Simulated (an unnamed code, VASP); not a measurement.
# InAs: VASP beside the unnamed code

```
In As
1.0
     0.01541    3.02794    2.99613
     3.02794    0.01541    2.99613
     3.04334    3.04334    0.00000
In As
1 1
Direct
  0.00088 0.00088 0.99912
  0.24912 0.24912 0.25088
```

Alike in both runs: task single point; functional LDA; k mesh 10 × 10 × 10; occupations gaussian, width 0.01 eV; no spin polarisation.

|  | VASP | unnamed code |
| --- | --- | --- |
| version | VASP 6.6.1 | unnamed code |
| potentials or method | VASP PAW LDA potentials, release 64 (In_d, As), cutoff 500 eV | scalar-relativistic, plane waves, PAW |
| valence electrons in the cell | 18 | 28 |

```csv
,VASP,unnamed code,unnamed code less VASP
gap on the k mesh at the Fermi level (eV),0.02,0.02,0.000
least direct gap on the mesh (eV),0.02,0.02,0.000
```

LDA's correlation is that of Perdew and Zunger in VASP and of Perdew and Wang (1992) in the unnamed code. VASP's potentials hold 18 valence electrons a cell and the unnamed code's 28, so a difference there can come from the potentials and not from the codes.

Time and hardware:

- unnamed code: 3.2 s of wall time on 4 threads of an Intel Xeon Platinum 8488C (Sapphire Rapids), started by `dft run input.yaml --threads 4 --pin off --max-ram 8192MiB --backend cpu --events-out ev --progress --plain --runs-dir out`.

Each time is that of a single run on a host shared with other jobs, which can slow it. A run may also have computed things that aren't shown. The unnamed code was a development build. These times show the scale of the cost.
